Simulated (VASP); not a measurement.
# O2CH2 in VASP: further runs

O2CH2 is run at these levels: PBE+D4, r2SCAN, HSE06+D3(BJ); tasks: single point.

Everything below comes from runs of VASP 6.6.1. Logs are shortened: lines on timing, memory, paths and dates and some standing lists are left out, and cuts for length are marked.

## (1) The cell of the first run

The cell holds a molecule in a box, 5 atoms: a = 12.690 Å, b = 13.190 Å, c = 13.690 Å, α = 90.00°, β = 90.00°, γ = 90.00°.

## (2) Single point, PBE+D4

Contents of INCAR:

```
PREC = Accurate ; ENCUT = 520
EDIFF = 1E-6 ; ISMEAR = 0
SIGMA = 0.005 ; LREAL = F
LASPH = T ; NELM = 120
ALGO = Normal ; ISIF = 2
LWAVE = F ; LCHARG = T
GGA = PE ; IVDW = 13
LELF = T ; LVHAR = T
NBANDS = 17 ; GGA_COMPAT = F
NELMDL = -8
```

Contents of KPOINTS:

```
regular mesh
0
Gamma
  1 1 1
```

Contents of POSCAR:

```
H2CO2
1.0
   12.6897444414      0.0000000000      0.0000000000
    0.0000000000     13.1897444414      0.0000000000
    0.0000000000      0.0000000000     13.6897444414
O C H
2 1 2
Direct
    0.5355372600      0.4988879000      0.4356316500
    0.4986836000      0.4094148200      0.5707088200
    0.4954191900      0.4883150500      0.5271778200
    0.5247817700      0.5684804400      0.4138650300
    0.4600623300      0.5592739300      0.5565533000
```

Potentials or basis: VASP PAW PBE potentials, release 64 (O, C, H).

The run is started by

```console
cat potpaw_PBE.64/O/POTCAR potpaw_PBE.64/C/POTCAR potpaw_PBE.64/H/POTCAR > POTCAR
mpirun -np 1 vasp_gam > vasp.out
```

OUTCAR:

```text
PREC = Accurate
   ENCUT = 520
   EDIFF = 1E-6
   ISMEAR = 0
   LREAL = F
   LASPH = T
   NELM = 120
   ISIF = 2
   GGA = PE
   IVDW = 13
   NELMDL = -8

 ion  position               nearest neighbor table
   1  0.536  0.499  0.436-   4 0.97   3 1.36
   2  0.499  0.409  0.571-   3 1.20
   3  0.495  0.488  0.527-   5 1.11   2 1.20   1 1.36
   4  0.525  0.568  0.414-   1 0.97
   5  0.460  0.559  0.557-   3 1.11

  LATTYP: Found a simple orthorhombic cell.
 ALAT       =    12.6897444414
 B/A-ratio  =     1.0394018967
 C/A-ratio  =     1.0788037935

  Lattice vectors:

 A1 = (  12.6897444414,   0.0000000000,   0.0000000000)
 A2 = (   0.0000000000,  13.1897444414,   0.0000000000)
 A3 = (   0.0000000000,   0.0000000000,  13.6897444414)

Analysis of symmetry for initial positions (statically):
=====================================================================
 Subroutine PRICEL returns:
 Original cell was already a primitive cell.

 Routine SETGRP: Setting up the symmetry group for a
 simple orthorhombic supercell.

 Subroutine GETGRP returns: Found  1 space group operations
 (whereof  1 operations were pure point group operations)
 out of a pool of  8 trial point group operations.

The static configuration has the point symmetry C_1 .

Analysis of symmetry for dynamics (positions and initial velocities):
=====================================================================
 Subroutine PRICEL returns:
 Original cell was already a primitive cell.

 Routine SETGRP: Setting up the symmetry group for a
 simple orthorhombic supercell.

 Subroutine GETGRP returns: Found  1 space group operations
 (whereof  1 operations were pure point group operations)
 out of a pool of  8 trial point group operations.

The dynamic configuration has the point symmetry C_1 .

 Subroutine INISYM returns: Found  1 space group operations
 (whereof  1 operations are pure point group operations),
 and found     1 'primitive' translations

----------------------------------------------------------------------------------------

                                     Primitive cell

  volume of cell :    2291.3139

  direct lattice vectors                    reciprocal lattice vectors
    12.689744441  0.000000000  0.000000000     0.078803793  0.000000000  0.000000000
     0.000000000 13.189744441  0.000000000     0.000000000  0.075816480  0.000000000
     0.000000000  0.000000000 13.689744441     0.000000000  0.000000000  0.073047383

  length of vectors
    12.689744441 13.189744441 13.689744441     0.078803793  0.075816480  0.073047383

  position of ions in fractional coordinates (direct lattice)
     0.535537260  0.498887900  0.435631650
     0.498683600  0.409414820  0.570708820
     0.495419190  0.488315050  0.527177820
     0.524781770  0.568480440  0.413865030
     0.460062330  0.559273930  0.556553300

  ion indices of the primitive-cell ions
   primitive index   ion index
                 1           1
                 2           2
                 3           3
                 4           4
                 5           5

----------------------------------------------------------------------------------------

 KPOINTS: regular mesh

Automatic generation of k-mesh.
 Grid dimensions read from file:
 generate k-points for:    1    1    1

 Generating k-lattice:

  Cartesian coordinates                     Fractional coordinates (reciprocal lattice)
     0.078803793  0.000000000  0.000000000     1.000000000  0.000000000  0.000000000
     0.000000000  0.075816480  0.000000000     0.000000000  1.000000000  0.000000000
     0.000000000  0.000000000  0.073047383     0.000000000  0.000000000  1.000000000

  Length of vectors
     0.078803793  0.075816480  0.073047383

  Shift w.r.t. Gamma in fractional coordinates (k-lattice)
     0.000000000  0.000000000  0.000000000

 Subroutine IBZKPT returns following result:
 ===========================================

 Found      1 irreducible k-points:

 Following reciprocal coordinates:
            Coordinates               Weight
  0.000000  0.000000  0.000000      1.000000
   k-points           NKPTS =      1   k-points in BZ     NKDIM =      1   number of bands    NBANDS=     17
   number of dos      NEDOS =    301   number of ions     NIONS =      5
   total plane-waves  NPLWV = ******
   dimension x,y,z NGX =    96 NGY =   98 NGZ =  108
   dimension x,y,z NGXF=   192 NGYF=  196 NGZF=  216
   ions per type =               2   1   2
   NGX,Y,Z   is equivalent  to a cutoff of  12.58, 12.35, 13.12 a.u.
   NGXF,Y,Z  is equivalent  to a cutoff of  25.15, 24.70, 26.23 a.u.
 SYSTEM =  unknown system
   PREC   = accura    normal or accurate (medium, high low for compatibility)
   ISTART =      0    job   : 0-new  1-cont  2-samecut
   ICHARG =      2    charge: 1-file 2-atom 10-const
   ISPIN  =      1    spin polarized calculation?
   LNONCOLLINEAR =      F non collinear calculations
   LSORBIT =      F    spin-orbit coupling
   LASPH  =      T    aspherical Exc in radial PAW
   ENCUT  =  520.0 eV  38.22 Ry    6.18 a.u.  23.59 24.52 25.45*2*pi/ulx,y,z
   NELM   =    120;   NELMIN=  2; NELMDL= -8     # of ELM steps
   EDIFF  = 0.1E-05   stopping-criterion for ELM
   LREAL  =      F    real-space projection
   EDIFFG = 0.1E-04   stopping-criterion for IOM
   NSW    =      0    number of steps for IOM
   IBRION =     -1    ionic relax: 0-MD 1-quasi-New 2-CG
   NFREE  =      0    steps in history (QN), initial steepest desc. (CG)
   ISIF   =      2    stress and relaxation
   ISYM   =      2    0-nonsym 1-usesym 2-fastsym
   POTIM  = 0.5000    time-step for ionic-motion
   TEBEG  =    0.0;   TEEND  =   0.0 temperature during run
   PSTRESS=    0.0 pullay stress
   NELECT =      18.0000    total number of electrons
   NUPDOWN=      -1.0000    fix difference up-down
   EMIN   =  10.00;   EMAX   =-10.00  energy-range for DOS
   EFERMI =   0.00;   METHOD = LEGACY
   ISMEAR =     0;   SIGMA  =   0.01  broadening in eV -4-tet -1-fermi 0-gaus
   EFERMI_NEDOS =   21; number of points for ismear=-14 and -15
   IALGO  =     38    algorithm
   IMIX   =      4    mixing-type and parameters
     AMIX     =   0.40;   BMIX     =  1.00
     AMIX_MAG =   1.60;   BMIX_MAG =  1.00
  volume/ion in A,a.u.               =     458.26      3092.51
  Fermi-wavevector in a.u.,A,eV,Ry     =   0.325440  0.614992  1.441008  0.105911
  Thomas-Fermi vector in A             =   1.216436
   LORBIT       =      0    0 simple, 1 ext, 2 COOP (PROOUT), +10 PAW based schemes
   GGA     = PE    functional components
   LHFCALC =     F    Hartree Fock is set to
   AEXX    =    0.0000 exact exchange contribution
   IVDW    =    13    specifies the selected vdW correction
   LEPSILON=     F    determine dielectric tensor
   LRPA    =     F    only Hartree local field effects (RPA)
 non-spin polarized calculation
 Gauss-broadening in eV      SIGMA  =   0.01
  energy-cutoff  :      520.00
  volume of cell :     2291.31
 maximum number of plane-waves:     30865
 NGX is ok and might be reduce to    96

 number of electron      18.0000000 magnetization

 Free energy of the ion-electron system (eV)
  ---------------------------------------------------
  ext. energy  EPLUGINS =         0.00000000
  ---------------------------------------------------
  free energy    TOTEN  =       -29.73292937 eV

  energy without entropy =      -29.73292937  energy(sigma->0) =      -29.73292937

 E-fermi :  -6.7412     XC(G=0):  -0.4106

 val. band max:       -6.8061589349   @ k =   0.0000   0.0000   0.0000
 cond. band min:      -1.5306569864   @ k =   0.0000   0.0000   0.0000
 fundamental gap:      5.2755019486
 Fermi energy:        -6.7411503772

 k-point     1 :       0.0000    0.0000    0.0000
  band No.  band energies     occupation
      1     -27.9552      2.00000
      2     -25.9849      2.00000
      3     -15.8856      2.00000
      4     -14.3624      2.00000
      5     -11.0499      2.00000
      6     -11.0497      2.00000
      7      -9.7369      2.00000
      8      -8.1005      2.00000
      9      -6.8062      2.00000
     10      -1.5307      0.00000
     11      -1.0288      0.00000
     12       0.1145      0.00000
     13       0.1894      0.00000
     14       0.5864      0.00000
     15       0.6494      0.00000
     16       0.7937      0.00000
     17       0.8846      0.00000

------------------------ aborting loop because EDIFF is reached ----------------------------------------

  DFT-D4 for vdW energy calculation

  Edisp (eV):   -0.04486

  FORCE on cell =-STRESS in cart. coord.  units (eV):
  Direction    XX          YY          ZZ          XY          YZ          ZX
  --------------------------------------------------------------------------------------
  -------------------------------------------------------------------------------------
  Total      -0.05942     0.45723     0.30133    -0.00400    -0.37874    -0.06206
  in kB      -0.04155     0.31971     0.21070    -0.00280    -0.26483    -0.04339
  external pressure =        0.16 kB  Pullay stress =        0.00 kB

 VOLUME and BASIS-vectors are now :
 -----------------------------------------------------------------------------
  energy-cutoff  :      520.00
  volume of cell :     2291.31
      direct lattice vectors                 reciprocal lattice vectors
    12.689744441  0.000000000  0.000000000     0.078803793  0.000000000  0.000000000
     0.000000000 13.189744441  0.000000000     0.000000000  0.075816480  0.000000000
     0.000000000  0.000000000 13.689744441     0.000000000  0.000000000  0.073047383

 POSITION                                       TOTAL-FORCE (eV/Angst)
 -----------------------------------------------------------------------------------
      6.79583      6.58020      5.96369         0.053136     -0.033354     -0.100489
      6.32817      5.40008      7.81286         0.012501     -0.465174      0.279555
      6.28674      6.44075      7.21693        -0.066479      0.400723     -0.113503
      6.65935      7.49811      5.66571         0.002537      0.091648     -0.066068
      5.83807      7.37668      7.61907        -0.001695      0.006159      0.000504
 -----------------------------------------------------------------------------------
    total drift:                               -0.001032      0.000305     -0.000725

  FREE ENERGIE OF THE ION-ELECTRON SYSTEM (eV)
  ---------------------------------------------------
  free  energy   TOTEN  =       -29.7777939893 eV

  energy  without entropy=      -29.7777939893  energy(sigma->0) =      -29.77779399
```

Wall time 3.5 min (1 thread of Intel Xeon Platinum 8375C at 2.90GHz (Ice Lake), shared host); peak memory 1.6 GiB.

What came out:

```yaml
Free_energy: -29.7778 eV
Largest_force: 0.543 eV/Å
Gap_between_the_frontier_levels: 5.28 eV
Dispersion_energy_per_atom: -0.009 eV
```

Forces on the atoms (eV/Å):
```
O    0.053 -0.033 -0.100
O    0.013 -0.465  0.280
C   -0.066  0.401 -0.114
H    0.003  0.092 -0.066
H   -0.002  0.006  0.001
```

Levels at points of the mesh, in eV from the valence-band top:
| k point | band 5 | band 6 | band 7 | band 8 | band 9 | band 10 | band 11 | band 12 | band 13 | band 14 |
| --- | --- | --- | --- | --- | --- | --- | --- | --- | --- | --- |
| (0.00, 0.00, 0.00) | -4.24 | -4.24 | -2.93 | -1.29 | 0.00 | 5.28 | 5.78 | 6.92 | 7.00 | 7.39 |

## (3) Single point, r2SCAN

POSCAR is that of step 2.

Contents of INCAR.step1:

```
PREC = Accurate
ENCUT = 580
ISMEAR = 0
SIGMA = 0.005
LREAL = F
LASPH = T
NELM = 120
NBANDS = 17
GGA = PE
ALGO = Normal
EDIFF = 1E-5
LWAVE = T
LCHARG = F
GGA_COMPAT = F
NELMDL = -8
```

Contents of INCAR.step2:

```
PREC = Accurate
ENCUT = 580
EDIFF = 1E-6
ISMEAR = 0
SIGMA = 0.005
LREAL = F
LASPH = T
NELM = 120
ALGO = Normal
ISIF = 2
LWAVE = F
LCHARG = F
METAGGA = R2SCAN
LMIXTAU = T
NBANDS = 17
ISTART = 1
GGA_COMPAT = F
```

Contents of KPOINTS:

```
Automatic mesh
0
Gamma
  1 1 1
```

Potentials or basis: VASP PAW PBE potentials, release 64 (O, C, H).

The run is started by

```console
cat potpaw_PBE.64/O/POTCAR potpaw_PBE.64/C/POTCAR potpaw_PBE.64/H/POTCAR > POTCAR
cp INCAR.step1 INCAR
mpirun -np 1 vasp_gam > vasp.out
cp INCAR.step2 INCAR
mpirun -np 1 vasp_gam > vasp.out
```

It took 16 min on 1 thread of Intel Xeon Platinum 8375C at 2.90GHz (Ice Lake), shared host; peak memory 2.1 GiB.

It converged, with:

```yaml
Free_energy: -32.4604 eV
Largest_force: 0.351 eV/Å
Gap_between_the_frontier_levels: 5.88 eV
```

Forces on the atoms (eV/Å):
```
O   -0.140  0.300  0.118
O    0.003  0.175 -0.121
C   -0.024  0.034  0.032
H    0.065 -0.305  0.055
H    0.096 -0.203 -0.084
```

Levels at points of the mesh, in eV from the valence-band top:
```
           k point  band 6  band 7  band 8  band 9  band 10  band 11  band 12  band 13
(0.00, 0.00, 0.00)   -4.31   -3.04   -1.29    0.00     5.88     6.72     7.43     7.81
```

Caveat: the PAW data sets were made with another functional, which shifts forces and pressure a little.

## (4) Single point, HSE06+D3(BJ)

POSCAR is that of step 3.

Contents of INCAR.step1:

```
ALGO = Normal
EDIFF = 1E-5
ENCUT = 520
GGA = PE
GGA_COMPAT = False
ISIF = 2
ISMEAR = 0
LASPH = True
LCHARG = False
LREAL = False
LWAVE = True
NBANDS = 17
NELM = 120
NELMDL = -8
PREC = Accurate
SIGMA = 0.005
```

Contents of INCAR.step2:

```
ALGO = Normal
EDIFF = 1E-6
ENCUT = 520
GGA = PE
GGA_COMPAT = False
HFSCREEN = 0.2079
ISIF = 2
ISMEAR = 0
ISTART = 1
IVDW = 12
LASPH = True
LCHARG = False
LHFCALC = True
LREAL = False
LWAVE = False
NBANDS = 17
NELM = 120
PREC = Accurate
PRECFOCK = Normal
SIGMA = 0.005
VDW_A1 = 0.383
VDW_A2 = 5.685
VDW_S6 = 1.0
VDW_S8 = 2.31
```

Contents of KPOINTS:

```
k-points
0
Gamma
  1 1 1
```

The run is started by

```console
cat potpaw_PBE.64/O/POTCAR potpaw_PBE.64/C/POTCAR potpaw_PBE.64/H/POTCAR > POTCAR
cp INCAR.step1 INCAR
mpirun -np 1 vasp_gam > vasp.out
cp INCAR.step2 INCAR
mpirun -np 1 vasp_gam > vasp.out
```

Wall time 15 min (1 thread of Intel Xeon Platinum 8375C at 2.90GHz (Ice Lake), shared host); peak memory 1.7 GiB.

It converged, with:

```
Free energy                     : -36.3093 eV
Largest force                   : 0.693 eV/Å
Gap between the frontier levels : 7.27 eV
Dispersion energy per atom      : -0.005 eV
```

Forces in eV/Å, atoms in the order of the input:
```
O   -0.318  0.441  0.430
O   -0.030  0.565 -0.306
C    0.135 -0.259 -0.136
H    0.094 -0.470  0.098
H    0.119 -0.278 -0.086
```

Levels at points of the mesh, in eV from the valence-band top:
```csv
k point,band 5,band 6,band 7,band 8,band 9,band 10,band 11,band 12,band 13,band 14
"(0.00, 0.00, 0.00)",-4.58,-4.33,-3.11,-1.17,0.00,7.27,7.30,8.23,8.38,8.70
```

Caveat: the PAW data sets were made with another functional, which shifts forces and pressure a little.

## (5) Overview

| level | cutoff (eV) | grid for exact exchange (PRECFOCK) | share of exact exchange | screening parameter | gap on the mesh (eV) | largest force (eV/Å) |
| --- | --- | --- | --- | --- | --- | --- |
| PBE+D4 | 520 | - | - | - | 5.28 | 0.54 |
| r2SCAN | 580 | - | - | - | 5.88 | 0.35 |
| HSE06+D3(BJ) | 520 | Normal | 0.25 | 0.2079 1/Å | 7.27 | 0.69 |

Alike in all rows: task single point; potentials or basis VASP PAW PBE potentials, release 64 (O, C, H); no spin polarisation; cell as given; k mesh 1 × 1 × 1; smearing gaussian 0.005 eV.

On the cell as given the gap runs from 5.28 eV (PBE+D4) to 7.27 eV (HSE06+D3(BJ)).

Caveats: the PAW data sets were made with another functional, which shifts forces and pressure a little (at least some runs).

Absolute energies hang on the potentials; compare differences alone.
